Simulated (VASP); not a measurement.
# Mo (Im-3m) in VASP: further runs

The runs below take Mo through relaxation of cell and atoms, single point, with PBE.

Program: VASP 6.6.1. These are calculated values, not measurements. Logs are shortened: lines on timing, memory, paths and dates and some standing lists are left out, and cuts for length are marked.

### Step 1. The cell of the first run

Symmetry: Im-3m, No. 229, cubic system. The conventional cell has a = 3.163 Å, b = 3.163 Å, c = 3.163 Å, α = 90.00°, β = 90.00°, γ = 90.00°. Mo (site symmetry m-3m) has 14 Mo at 2.74 to 3.16 Å within 3.6 Å.

### Step 2. Relaxation of cell and atoms, PBE

INCAR reads:

```
ALGO = Normal
EDIFF = 1E-7
EDIFFG = -0.002
ENCUT = 500
GGA = PE
GGA_COMPAT = F
IBRION = 2
ISIF = 3
ISMEAR = 0
LASPH = T
LCHARG = F
LREAL = F
LWAVE = F
NELM = 120
NELMIN = 4
NSW = 100
PREC = Accurate
SIGMA = 0.1
```

KPOINTS reads:

```
k-points
0
Gamma
  18 18 18
```

POSCAR reads:

```
Mo
1.0
   -1.5816435775      1.5816435775      1.5816435775
    1.5816435775     -1.5816435775      1.5816435775
    1.5816435775      1.5816435775     -1.5816435775
Mo
1
Direct
    0.0000000000      0.0000000000      0.0000000000
```

Potentials or basis: VASP PAW PBE potentials, release 64 (Mo_sv).

Started as:

```bash
$ cat potpaw_PBE.64/Mo_sv/POTCAR > POTCAR
$ mpirun -np 1 vasp_std > vasp.out
```

OUTCAR:

```text
EDIFF = 1E-7
   EDIFFG = -0.002
   ENCUT = 500
   GGA = PE
   IBRION = 2
   ISIF = 3
   ISMEAR = 0
   LASPH = T
   LREAL = F
   NELM = 120
   NELMIN = 4
   NSW = 100
   PREC = Accurate

 ion  position               nearest neighbor table
   1  0.000  0.000  0.000-

  LATTYP: Found a body centered cubic cell.
 ALAT       =     3.1632871550

  Lattice vectors:

 A1 = (  -1.5816435775,   1.5816435775,   1.5816435775)
 A2 = (   1.5816435775,  -1.5816435775,   1.5816435775)
 A3 = (   1.5816435775,   1.5816435775,  -1.5816435775)

Analysis of symmetry for initial positions (statically):
=====================================================================
 Subroutine PRICEL returns:
 Original cell was already a primitive cell.

 Routine SETGRP: Setting up the symmetry group for a
 body centered cubic supercell.

 Subroutine GETGRP returns: Found 48 space group operations
 (whereof 48 operations were pure point group operations)
 out of a pool of 48 trial point group operations.

The static configuration has the point symmetry O_h .

Analysis of symmetry for dynamics (positions and initial velocities):
=====================================================================
 Subroutine PRICEL returns:
 Original cell was already a primitive cell.

 Routine SETGRP: Setting up the symmetry group for a
 body centered cubic supercell.

 Subroutine GETGRP returns: Found 48 space group operations
 (whereof 48 operations were pure point group operations)
 out of a pool of 48 trial point group operations.

The dynamic configuration has the point symmetry O_h .

 Subroutine INISYM returns: Found 48 space group operations
 (whereof 48 operations are pure point group operations),
 and found     1 'primitive' translations

----------------------------------------------------------------------------------------

                                     Primitive cell

  volume of cell :      15.8265

  direct lattice vectors                    reciprocal lattice vectors
    -1.581643577  1.581643577  1.581643577     0.000000000  0.316126849  0.316126849
     1.581643577 -1.581643577  1.581643577     0.316126849  0.000000000  0.316126849
     1.581643577  1.581643577 -1.581643577     0.316126849  0.316126849  0.000000000

  length of vectors
     2.739487036  2.739487036  2.739487036     0.447070877  0.447070877  0.447070877

  position of ions in fractional coordinates (direct lattice)
     0.000000000  0.000000000  0.000000000

  ion indices of the primitive-cell ions
   primitive index   ion index
                 1           1

----------------------------------------------------------------------------------------

 KPOINTS: k-points

Automatic generation of k-mesh.
 Grid dimensions read from file:
 generate k-points for:   18   18   18

 Generating k-lattice:

  Cartesian coordinates                     Fractional coordinates (reciprocal lattice)
     0.000000000  0.017562603  0.017562603     0.055555556  0.000000000  0.000000000
     0.017562603  0.000000000  0.017562603     0.000000000  0.055555556  0.000000000
     0.017562603  0.017562603  0.000000000     0.000000000  0.000000000  0.055555556

  Length of vectors
     0.024837271  0.024837271  0.024837271

  Shift w.r.t. Gamma in fractional coordinates (k-lattice)
     0.000000000  0.000000000  0.000000000

 Subroutine IBZKPT returns following result:
 ===========================================

 Found    195 irreducible k-points:

 Following reciprocal coordinates:
            Coordinates               Weight
  0.000000  0.000000  0.000000      1.000000
  0.055556  0.000000  0.000000     12.000000
  0.111111  0.000000  0.000000     12.000000
  0.166667  0.000000  0.000000     12.000000
  0.222222  0.000000  0.000000     12.000000
  0.277778  0.000000  0.000000     12.000000
[... 16 lines left out ...]
  0.333333  0.111111  0.000000     48.000000
  0.388889  0.111111  0.000000     48.000000
 [... further k-points ...]
   k-points           NKPTS =    195   k-points in BZ     NKDIM =    195   number of bands    NBANDS=     11
   number of dos      NEDOS =    301   number of ions     NIONS =      1
   total plane-waves  NPLWV =   8000
   dimension x,y,z NGX =    20 NGY =   20 NGZ =   20
   dimension x,y,z NGXF=    40 NGYF=   40 NGZF=   40
   ions per type =               1
   NGX,Y,Z   is equivalent  to a cutoff of  12.14, 12.14, 12.14 a.u.
   NGXF,Y,Z  is equivalent  to a cutoff of  24.27, 24.27, 24.27 a.u.
 SYSTEM =  unknown system
   PREC   = accura    normal or accurate (medium, high low for compatibility)
   ISTART =      0    job   : 0-new  1-cont  2-samecut
   ICHARG =      2    charge: 1-file 2-atom 10-const
   ISPIN  =      1    spin polarized calculation?
   LNONCOLLINEAR =      F non collinear calculations
   LSORBIT =      F    spin-orbit coupling
   LASPH  =      T    aspherical Exc in radial PAW
   ENCUT  =  500.0 eV  36.75 Ry    6.06 a.u.   4.99  4.99  4.99*2*pi/ulx,y,z
   NELM   =    120;   NELMIN=  4; NELMDL= -5     # of ELM steps
   EDIFF  = 0.1E-06   stopping-criterion for ELM
   LREAL  =      F    real-space projection
   EDIFFG = -.2E-02   stopping-criterion for IOM
   NSW    =    100    number of steps for IOM
   IBRION =      2    ionic relax: 0-MD 1-quasi-New 2-CG
   NFREE  =      1    steps in history (QN), initial steepest desc. (CG)
   ISIF   =      3    stress and relaxation
   ISYM   =      2    0-nonsym 1-usesym 2-fastsym
   POTIM  = 0.5000    time-step for ionic-motion
   TEBEG  =    0.0;   TEEND  =   0.0 temperature during run
   PSTRESS=    0.0 pullay stress
   NELECT =      14.0000    total number of electrons
   NUPDOWN=      -1.0000    fix difference up-down
   EMIN   =  10.00;   EMAX   =-10.00  energy-range for DOS
   EFERMI =   0.00;   METHOD = LEGACY
   ISMEAR =     0;   SIGMA  =   0.10  broadening in eV -4-tet -1-fermi 0-gaus
   EFERMI_NEDOS =   21; number of points for ismear=-14 and -15
   IALGO  =     38    algorithm
   IMIX   =      4    mixing-type and parameters
     AMIX     =   0.40;   BMIX     =  1.00
     AMIX_MAG =   1.60;   BMIX_MAG =  1.00
  volume/ion in A,a.u.               =      15.83       106.80
  Fermi-wavevector in a.u.,A,eV,Ry     =   1.571528  2.969758 33.602327  2.469701
  Thomas-Fermi vector in A             =   2.673099
   LORBIT       =      0    0 simple, 1 ext, 2 COOP (PROOUT), +10 PAW based schemes
   GGA     = PE    functional components
   LHFCALC =     F    Hartree Fock is set to
   AEXX    =    0.0000 exact exchange contribution
   IVDW    =     0    specifies the selected vdW correction
   LEPSILON=     F    determine dielectric tensor
   LRPA    =     F    only Hartree local field effects (RPA)
 conjugate gradient relaxation of ions
 non-spin polarized calculation
 Gauss-broadening in eV      SIGMA  =   0.10
  energy-cutoff  :      500.00
  volume of cell :       15.83
 maximum number of plane-waves:       418
   NGX =  9   NGY =  9   NGZ =  9

--------------------------------------- Ionic step        1  -------------------------------------------

 number of electron      14.0000004 magnetization

 Free energy of the ion-electron system (eV)
  ---------------------------------------------------
  ext. energy  EPLUGINS =         0.00000000
  ---------------------------------------------------
  free energy    TOTEN  =       -10.93500417 eV

  energy without entropy =      -10.93231831  energy(sigma->0) =      -10.93366124

------------------------ aborting loop because EDIFF is reached ----------------------------------------

  FORCE on cell =-STRESS in cart. coord.  units (eV):
  Direction    XX          YY          ZZ          XY          YZ          ZX
  --------------------------------------------------------------------------------------
  -------------------------------------------------------------------------------------
  Total       -0.0173731     -0.0173731     -0.0173731      0.0000000      0.0000000     -0.0000000
  in kB       -1.7587379     -1.7587379     -1.7587379      0.0000000      0.0000000     -0.0000000
  external PRESSURE =      -1.7587379 kB  Pullay stress =       0.0000000 kB
[... 55 lines left out ...]
  energy  without entropy=      -10.9323138670  energy(sigma->0) =      -10.93364114

--------------------------------------- Ionic step        3  -------------------------------------------

 number of electron      14.0000004 magnetization

 Free energy of the ion-electron system (eV)
  ---------------------------------------------------
  ext. energy  EPLUGINS =         0.00000000
  ---------------------------------------------------
  free energy    TOTEN  =       -10.93501045 eV

  energy without entropy =      -10.93233340  energy(sigma->0) =      -10.93367192

 E-fermi :  12.4234     XC(G=0): -13.3247

 val. band max:       12.4016165197   @ k =   0.3889   0.1111   0.0000
 cond. band min:      12.4277639777   @ k =  -0.3889   0.4444   0.2778
 fundamental gap:      0.0261474580
 Fermi energy:        12.4234098401

 k-point     1 :       0.0000    0.0000    0.0000
  band No.  band energies     occupation
      1     -48.8732      2.00000
      2     -22.1661      2.00000
      3     -22.1661      2.00000
      4     -22.1661      2.00000
      5       5.2093      2.00000
      6      11.0647      2.00000
      7      11.0647      2.00000
      8      11.0647      2.00000
      9      14.0473      0.00000
     10      14.0473      0.00000
     11      27.2204      0.00000
[... 309 lines left out ...]
 k-point    24 :       0.3889    0.1111    0.0000
  band No.  band energies     occupation
      1     -48.6208      2.00000
      2     -23.4314      2.00000
      3     -22.6343      2.00000
      4     -22.2353      2.00000
      5       7.5590      2.00000
      6       9.2139      2.00000
      7      12.4016      1.24207
      8      13.9469      0.00000
      9      15.0617      0.00000
     10      17.7108      0.00000
     11      23.9630      0.00000

 [... further k-points ...]

------------------------ aborting loop because EDIFF is reached ----------------------------------------

  FORCE on cell =-STRESS in cart. coord.  units (eV):
  Direction    XX          YY          ZZ          XY          YZ          ZX
  --------------------------------------------------------------------------------------
  -------------------------------------------------------------------------------------
  Total        0.0009756      0.0009756      0.0009756     -0.0000000     -0.0000000      0.0000000
  in kB        0.0988370      0.0988370      0.0988370     -0.0000000     -0.0000000      0.0000000
  external PRESSURE =       0.0988370 kB  Pullay stress =       0.0000000 kB
[... 16 lines left out ...]
  FREE ENERGIE OF THE ION-ELECTRON SYSTEM (eV)
  ---------------------------------------------------
  free  energy   TOTEN  =       -10.9350104496 eV

  energy  without entropy=      -10.9323333971  energy(sigma->0) =      -10.93367192

 reached required accuracy - stopping structural energy minimisation
```

Wall time 44 s (1 thread of Intel Xeon 8481C, shared host); peak memory 0.15 GiB.

What came out:

```
Free energy                           : -10.9350 eV
Relaxed volume                        : 15.82 Å³/atom
Relaxed cell                          : a = 2.739 Å, b = 2.739 Å, c = 2.739 Å, α = 109.47°, β = 109.47°, γ = 109.47°
Space group after relaxing (to 0.1 Å) : Im-3m (No. 229)
Energy gained by relaxing             : 0.0 meV/atom
Ionic steps                           : 3
Pressure after relaxing               : 0.0 GPa
Band gap on the k mesh                : zero (bands 7 and 8 overlap by 5.26 eV)
```

Final structure:
```xyz
1
Lattice="-1.5813 1.5813 1.5813 1.5813 -1.5813 1.5813 1.5813 1.5813 -1.5813" Properties=species:S:1:pos:R:3 pbc="T T T"
Mo    0.0000    0.0000    0.0000
```

Levels at points of the mesh, in eV from the Fermi level:
| k point | band 5 | band 6 | band 7 | band 8 | band 9 | band 10 |
| --- | --- | --- | --- | --- | --- | --- |
| (0.00, 0.00, 0.00) | -7.21 | -1.36 | -1.36 | -1.36 | 1.62 | 1.62 |
| (0.50, 0.00, 0.00) | -5.27 | -3.36 | 1.57 | 1.65 | 2.27 | 4.64 |
| (0.50, 0.50, 0.50) | -5.37 | -5.37 | 3.90 | 3.90 | 3.90 | 8.96 |

### Step 3. Single point, PBE

INCAR reads:

```
SYSTEM = Mo
PREC     = Accurate       ! precision mode
ENCUT    = 500            ! plane-wave cutoff, eV
EDIFF    = 1E-6           ! SCF threshold, eV
ISMEAR   = 0              ! smearing method
SIGMA    = 0.1            ! smearing width, eV
LREAL    = .False.        ! projectors in reciprocal space
LASPH    = .True.         ! aspherical terms in the spheres
NELM     = 120            ! most SCF steps
ALGO     = Normal         ! electronic algorithm
ISIF     = 2              ! what is computed and relaxed
LWAVE    = .False.        ! write WAVECAR
LCHARG   = .False.        ! write CHGCAR
GGA      = PE             ! functional
NBANDS   = 13             ! bands
GGA_COMPAT= .False.
```

KPOINTS reads:

```
regular mesh
0
Gamma
  8 8 8
  0 0 0
```

POSCAR is that of step 2.

Potentials or basis: VASP PAW PBE potentials, release 64 (Mo_sv).

Started as:

```bash
$ cat potpaw_PBE.64/Mo_sv/POTCAR > POTCAR
$ mpirun -np 1 vasp_std > vasp.out
```

Run time: 5 s. Hardware: 1 thread of Intel Xeon (Emerald Rapids), shared host; peak memory 0.12 GiB.

Results (log left out):

```
Free energy            : -10.9153 eV
Pressure               : 0.5 GPa
Band gap on the k mesh : zero (bands 7 and 8 overlap by 5.25 eV)
```

Levels at points of the mesh, in eV from the Fermi level:
| k point | band 3 | band 4 | band 5 | band 6 | band 7 | band 8 | band 9 | band 10 | band 11 | band 12 |
| --- | --- | --- | --- | --- | --- | --- | --- | --- | --- | --- |
| (0.00, 0.00, 0.00) | -34.46 | -34.46 | -7.07 | -1.22 | -1.22 | -1.22 | 1.76 | 1.76 | 14.94 | 14.94 |
| (0.50, 0.00, 0.00) | -34.89 | -34.47 | -5.13 | -3.22 | 1.70 | 1.78 | 2.40 | 4.77 | 11.58 | 12.06 |
| (0.50, 0.50, 0.50) | -35.39 | -35.39 | -5.22 | -5.22 | 4.03 | 4.03 | 4.03 | 9.09 | 9.09 | 9.09 |

The gap in the log of VASP goes by the Fermi energy; the results here count the filled bands.